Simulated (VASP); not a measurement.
K:

```
K
1.0
    -2.64093    2.64093    2.64093
     2.64093   -2.64093    2.64093
     2.64093    2.64093   -2.64093
K
1
Cartesian
  0.0000 0.0000 0.0000
```

- Program: VASP 6.6.1
- Task: relaxation of cell and atoms
- Functional: LDA
- Potentials or basis: VASP PAW LDA potentials, release 64 (K_sv)
- Cutoff: 500 eV
- k mesh: 12 × 12 × 12
- Occupations: gaussian, width 0.1 eV
- Spin: no spin polarisation

At the start: pressure -0.5 GPa; volume 73.68 Å³/atom.

**Question.** Where does the relaxation end?

**Answer.** Over 4 steps the energy falls by 16.6 meV/atom and the volume is 63.91 Å³/atom (-13.3 %); space group Im-3m (No. 229, to 0.1 Å) before and after.

The path:
```csv
step,energy change (eV),largest force (eV/Å),pressure (GPa),volume (Å³)
1,0.0000,0.0000,-0.49,73.68
2,-0.0066,0.0000,-0.40,71.30
3,-0.0164,0.0000,-0.05,64.78
4,-0.0166,0.0000,0.01,63.91
```

Final structure:
```
K
1.0
    -2.51862    2.51862    2.51862
     2.51862   -2.51862    2.51862
     2.51862    2.51862   -2.51862
K
1
Direct
  0.00000 0.00000 0.00000
```

Time and hardware: the LDA cell relaxation behind this took 2.3 min (wall time) on one MPI rank of AMD EPYC (Zen 3). The command was `mpirun -np 1 vasp_std > vasp.out`. The host was shared with other jobs, which can slow a run.
